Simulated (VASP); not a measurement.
# SiO2 in VASP: single point with PBE

Aim: the single point of SiO2 with PBE.

Everything below comes from runs of VASP 6.6.1. Logs are shortened: lines on timing, memory, paths and dates and some standing lists are left out, and cuts for length are marked.

## (1) The cell of the first run

The cell holds a sheet with vacuum, 12 atoms: a = 5.320 Å, b = 5.320 Å, c = 18.000 Å, α = 90.00°, β = 90.00°, γ = 120.00°.

## (2) Single point, PBE

Contents of INCAR:

```
  PREC = Accurate
  ENCUT = 520
  EDIFF = 1E-6
  ISMEAR = 0
  SIGMA = 0.01
  LREAL = False
  LASPH = True
  NELM = 120
  ALGO = Normal
  ISIF = 2
  LWAVE = False
  LCHARG = False
  GGA = PE
  NBANDS = 44
  GGA_COMPAT = False
  NELMDL = -8
```

Contents of KPOINTS:

```
regular mesh
0
Gamma
  4 4 1
```

Contents of POSCAR:

```
SiO2
1.0
    5.3199999145      0.0000000000      0.0000000000
   -2.6599999572      4.6072550741      0.0000000000
    0.0000000000      0.0000000000     18.0000000000
Si O
4 8
Direct
    0.3333333333      0.6666666667      0.5902522597
    0.3333333333      0.6666666667      0.4097477403
    0.6666666667      0.3333333333      0.5902522597
    0.6666666667      0.3333333333      0.4097477403
    0.3333333333      0.6666666667      0.5000000000
    0.6666666667      0.3333333333      0.5000000000
    0.5000000000      0.0000000000      0.6204609970
    0.5000000000      0.0000000000      0.3795390030
    0.0000000000      0.5000000000      0.6204609970
    0.0000000000      0.5000000000      0.3795390030
    0.5000000000      0.5000000000      0.6204609970
    0.5000000000      0.5000000000      0.3795390030
```

Potentials or basis: VASP PAW PBE potentials, release 64 (Si, O).

Command:

```
$ cat potpaw_PBE.64/Si/POTCAR potpaw_PBE.64/O/POTCAR > POTCAR
$ mpirun -np 1 vasp_std > vasp.out
```

OUTCAR:

```text
PREC = Accurate
   ENCUT = 520
   EDIFF = 1E-6
   ISMEAR = 0
   LREAL = False
   LASPH = True
   NELM = 120
   ISIF = 2
   GGA = PE
   NELMDL = -8

 ion  position               nearest neighbor table
   1  0.333  0.667  0.590-   5 1.62   7 1.63   9 1.63  11 1.63   3 3.07   3 3.07   3 3.07
   2  0.333  0.667  0.410-   5 1.62   8 1.63  10 1.63  12 1.63   4 3.07   4 3.07   4 3.07
   3  0.667  0.333  0.590-   6 1.62   7 1.63   9 1.63  11 1.63   1 3.07   1 3.07   1 3.07
   4  0.667  0.333  0.410-   6 1.62   8 1.63  10 1.63  12 1.63   2 3.07   2 3.07   2 3.07
   5  0.333  0.667  0.500-   1 1.62   2 1.62
   6  0.667  0.333  0.500-   3 1.62   4 1.62
   7  0.500  0.000  0.620-   1 1.63   3 1.63
   8  0.500  0.000  0.380-   2 1.63   4 1.63
   9  0.000  0.500  0.620-   1 1.63   3 1.63
  10  0.000  0.500  0.380-   2 1.63   4 1.63
  11  0.500  0.500  0.620-   1 1.63   3 1.63
  12  0.500  0.500  0.380-   2 1.63   4 1.63

  LATTYP: Found a hexagonal cell.
 ALAT       =     5.3199999145
 C/A-ratio  =     3.3834587010

  Lattice vectors:

 A1 = (   5.3199999145,   0.0000000000,   0.0000000000)
 A2 = (  -2.6599999572,   4.6072550741,   0.0000000000)
 A3 = (   0.0000000000,   0.0000000000,  18.0000000000)

Analysis of symmetry for initial positions (statically):
=====================================================================
 Subroutine PRICEL returns:
 Original cell was already a primitive cell.

 Routine SETGRP: Setting up the symmetry group for a
 hexagonal supercell.

 Subroutine GETGRP returns: Found 24 space group operations
 (whereof 24 operations were pure point group operations)
 out of a pool of 24 trial point group operations.

The static configuration has the point symmetry D_6h.

Analysis of symmetry for dynamics (positions and initial velocities):
=====================================================================
 Subroutine PRICEL returns:
 Original cell was already a primitive cell.

 Routine SETGRP: Setting up the symmetry group for a
 hexagonal supercell.

 Subroutine GETGRP returns: Found 24 space group operations
 (whereof 24 operations were pure point group operations)
 out of a pool of 24 trial point group operations.

The dynamic configuration has the point symmetry D_6h.

 Subroutine INISYM returns: Found 24 space group operations
 (whereof 24 operations are pure point group operations),
 and found     1 'primitive' translations

----------------------------------------------------------------------------------------

                                     Primitive cell

  volume of cell :     441.1907

  direct lattice vectors                    reciprocal lattice vectors
     5.319999915  0.000000000  0.000000000     0.187969928  0.108524488  0.000000000
    -2.659999957  4.607255074  0.000000000     0.000000000  0.217048977  0.000000000
     0.000000000  0.000000000 18.000000000     0.000000000  0.000000000  0.055555556

  length of vectors
     5.319999915  5.319999914 18.000000000     0.217048977  0.217048977  0.055555556

  position of ions in fractional coordinates (direct lattice)
     0.333333333  0.666666667  0.590252260
     0.333333333  0.666666667  0.409747740
     0.666666667  0.333333333  0.590252260
     0.666666667  0.333333333  0.409747740
     0.333333333  0.666666667  0.500000000
     0.666666667  0.333333333  0.500000000
     0.500000000  0.000000000  0.620460997
     0.500000000  0.000000000  0.379539003
     1.000000000  0.500000000  0.620460997
     1.000000000  0.500000000  0.379539003
     0.500000000  0.500000000  0.620460997
     0.500000000  0.500000000  0.379539003

  ion indices of the primitive-cell ions
   primitive index   ion index
                 1           1
                 2           2
                 3           3
                 4           4
                 5           5
                 6           6
                 7           7
                 8           8
                 9           9
                10          10
                11          11
                12          12

----------------------------------------------------------------------------------------

 KPOINTS: regular mesh

Automatic generation of k-mesh.
 Grid dimensions read from file:
 generate k-points for:    4    4    1

 Generating k-lattice:

  Cartesian coordinates                     Fractional coordinates (reciprocal lattice)
     0.046992482  0.027131122  0.000000000     0.250000000 -0.000000000  0.000000000
     0.000000000  0.054262244  0.000000000     0.000000000  0.250000000  0.000000000
     0.000000000  0.000000000  0.055555556     0.000000000  0.000000000  1.000000000

  Length of vectors
     0.054262244  0.054262244  0.055555556

  Shift w.r.t. Gamma in fractional coordinates (k-lattice)
     0.000000000  0.000000000  0.000000000

 Subroutine IBZKPT returns following result:
 ===========================================

 Found      4 irreducible k-points:

 Following reciprocal coordinates:
            Coordinates               Weight
  0.000000  0.000000  0.000000      1.000000
  0.250000  0.000000  0.000000      6.000000
  0.500000  0.000000  0.000000      3.000000
  0.250000  0.250000  0.000000      6.000000
   k-points           NKPTS =      4   k-points in BZ     NKDIM =      4   number of bands    NBANDS=     44
   number of dos      NEDOS =    301   number of ions     NIONS =     12
   total plane-waves  NPLWV = 224000
   dimension x,y,z NGX =    40 NGY =   40 NGZ =  140
   dimension x,y,z NGXF=    80 NGYF=   80 NGZF=  280
   ions per type =               4   8
   NGX,Y,Z   is equivalent  to a cutoff of  12.50, 12.50, 12.93 a.u.
   NGXF,Y,Z  is equivalent  to a cutoff of  25.00, 25.00, 25.86 a.u.
 SYSTEM =  unknown system
   PREC   = accura    normal or accurate (medium, high low for compatibility)
   ISTART =      0    job   : 0-new  1-cont  2-samecut
   ICHARG =      2    charge: 1-file 2-atom 10-const
   ISPIN  =      1    spin polarized calculation?
   LNONCOLLINEAR =      F non collinear calculations
   LSORBIT =      F    spin-orbit coupling
   LASPH  =      T    aspherical Exc in radial PAW
   ENCUT  =  520.0 eV  38.22 Ry    6.18 a.u.   9.89  9.89 33.47*2*pi/ulx,y,z
   NELM   =    120;   NELMIN=  2; NELMDL= -8     # of ELM steps
   EDIFF  = 0.1E-05   stopping-criterion for ELM
   LREAL  =      F    real-space projection
[... 7 lines left out ...]
   TEBEG  =    0.0;   TEEND  =   0.0 temperature during run
   PSTRESS=    0.0 pullay stress
   NELECT =      64.0000    total number of electrons
   NUPDOWN=      -1.0000    fix difference up-down
   EMIN   =  10.00;   EMAX   =-10.00  energy-range for DOS
   EFERMI =   0.00;   METHOD = LEGACY
   ISMEAR =     0;   SIGMA  =   0.01  broadening in eV -4-tet -1-fermi 0-gaus
   EFERMI_NEDOS =   21; number of points for ismear=-14 and -15
   IALGO  =     38    algorithm
   IMIX   =      4    mixing-type and parameters
     AMIX     =   0.40;   BMIX     =  1.00
     AMIX_MAG =   1.60;   BMIX_MAG =  1.00
  volume/ion in A,a.u.               =      36.77       248.11
  Fermi-wavevector in a.u.,A,eV,Ry     =   0.860187  1.625517 10.067237  0.739921
  Thomas-Fermi vector in A             =   1.977654
   LORBIT       =      0    0 simple, 1 ext, 2 COOP (PROOUT), +10 PAW based schemes
   GGA     = PE    functional components
   LHFCALC =     F    Hartree Fock is set to
   AEXX    =    0.0000 exact exchange contribution
   IVDW    =     0    specifies the selected vdW correction
   LEPSILON=     F    determine dielectric tensor
   LRPA    =     F    only Hartree local field effects (RPA)
 non-spin polarized calculation
 Gauss-broadening in eV      SIGMA  =   0.01
  energy-cutoff  :      520.00
  volume of cell :      441.19
 maximum number of plane-waves:     11918
 NGX is ok and might be reduce to    40

 number of electron      64.0000003 magnetization

 Free energy of the ion-electron system (eV)
  ---------------------------------------------------
  ext. energy  EPLUGINS =         0.00000000
  ---------------------------------------------------
  free energy    TOTEN  =       -94.67327477 eV

  energy without entropy =      -94.67327477  energy(sigma->0) =      -94.67327477

 E-fermi :  -4.7197     XC(G=0):  -3.7278

 val. band max:       -4.7813324108   @ k =   0.0000   0.0000   0.0000
 cond. band min:       0.6935663711   @ k =   0.0000   0.0000   0.0000
 fundamental gap:      5.4748987819
 Fermi energy:        -4.7196982232

 k-point     1 :       0.0000    0.0000    0.0000
  band No.  band energies     occupation
      1     -24.2354      2.00000
      2     -23.7329      2.00000
      3     -22.6690      2.00000
      4     -22.2930      2.00000
      5     -22.2208      2.00000
      6     -22.2208      2.00000
[... 36 lines left out ...]
     43       5.4935      0.00000
     44       5.7311      0.00000

 k-point     2 :       0.2500    0.0000    0.0000
  band No.  band energies     occupation
      1     -24.0856      2.00000
      2     -23.5757      2.00000
      3     -22.9731      2.00000
      4     -22.4548      2.00000
      5     -22.2604      2.00000
      6     -22.2256      2.00000
[... 36 lines left out ...]
     43       5.0743      0.00000
     44       5.6682      0.00000

 k-point     3 :       0.5000    0.0000    0.0000
  band No.  band energies     occupation
      1     -23.8248      2.00000
      2     -23.3451      2.00000
      3     -23.3024      2.00000
      4     -22.8140      2.00000
      5     -22.2303      2.00000
      6     -22.2159      2.00000
[... 36 lines left out ...]
     43       5.2651      0.00000
     44       5.5925      0.00000

 k-point     4 :       0.2500    0.2500    0.0000
  band No.  band energies     occupation
      1     -23.8259      2.00000
      2     -23.3431      2.00000
      3     -23.3041      2.00000
      4     -22.8098      2.00000
      5     -22.2333      2.00000
      6     -22.2187      2.00000
[... 36 lines left out ...]
     43       5.3518      0.00000
     44       5.7275      0.00000

------------------------ aborting loop because EDIFF is reached ----------------------------------------

  FORCE on cell =-STRESS in cart. coord.  units (eV):
  Direction    XX          YY          ZZ          XY          YZ          ZX
  --------------------------------------------------------------------------------------
  -------------------------------------------------------------------------------------
  Total       -0.8038002     -0.8038002     -0.0458766     -0.0000000     -0.0000000     -0.0000000
  in kB       -2.9189878     -2.9189878     -0.1666000     -0.0000000     -0.0000000     -0.0000000
  external PRESSURE =      -2.0015252 kB  Pullay stress =       0.0000000 kB

 VOLUME and BASIS-vectors are now :
 -----------------------------------------------------------------------------
  energy-cutoff  :      520.00
  volume of cell :      441.19
      direct lattice vectors                 reciprocal lattice vectors
     5.319999915  0.000000000  0.000000000     0.187969928  0.108524488  0.000000000
    -2.659999957  4.607255074  0.000000000     0.000000000  0.217048977  0.000000000
     0.000000000  0.000000000 18.000000000     0.000000000  0.000000000  0.055555556

 POSITION                                       TOTAL-FORCE (eV/Angst)
 -----------------------------------------------------------------------------------
     -0.00000      3.07150     10.62454        -0.000000      0.000000      0.050824
     -0.00000      3.07150      7.37546        -0.000000     -0.000000     -0.050824
      2.66000      1.53575     10.62454         0.000000      0.000000      0.050824
      2.66000      1.53575      7.37546         0.000000      0.000000     -0.050824
     -0.00000      3.07150      9.00000         0.000000     -0.000000     -0.000000
      2.66000      1.53575      9.00000        -0.000000      0.000000     -0.000000
      2.66000      0.00000     11.16830        -0.000000     -0.000000     -0.012126
      2.66000      0.00000      6.83170        -0.000000      0.000000      0.012126
     -1.33000      2.30363     11.16830        -0.000000      0.000000     -0.012126
     -1.33000      2.30363      6.83170        -0.000000     -0.000000      0.012126
      1.33000      2.30363     11.16830        -0.000000      0.000000     -0.012126
      1.33000      2.30363      6.83170         0.000000      0.000000      0.012126
 -----------------------------------------------------------------------------------
    total drift:                                0.000000     -0.000000      0.000000

  FREE ENERGIE OF THE ION-ELECTRON SYSTEM (eV)
  ---------------------------------------------------
  free  energy   TOTEN  =       -94.6732747667 eV

  energy  without entropy=      -94.6732747667  energy(sigma->0) =      -94.67327477
```

Run time: 2.6 min. Hardware: 1 thread of AMD EPYC 7R13 (Zen 3), shared host; peak memory 0.48 GiB.

What came out:

```
Free energy            : -94.6733 eV
Largest force          : 0.051 eV/Å
Band gap on the k mesh : 5.47 eV
```

Forces on the atoms (eV/Å):
```
Si   0.000  0.000  0.051
Si   0.000  0.000 -0.051
Si   0.000  0.000  0.051
Si   0.000  0.000 -0.051
O    0.000  0.000  0.000
O    0.000  0.000  0.000
O    0.000  0.000 -0.012
O    0.000  0.000  0.012
O    0.000  0.000 -0.012
O    0.000  0.000  0.012
O    0.000  0.000 -0.012
O    0.000  0.000  0.012
```
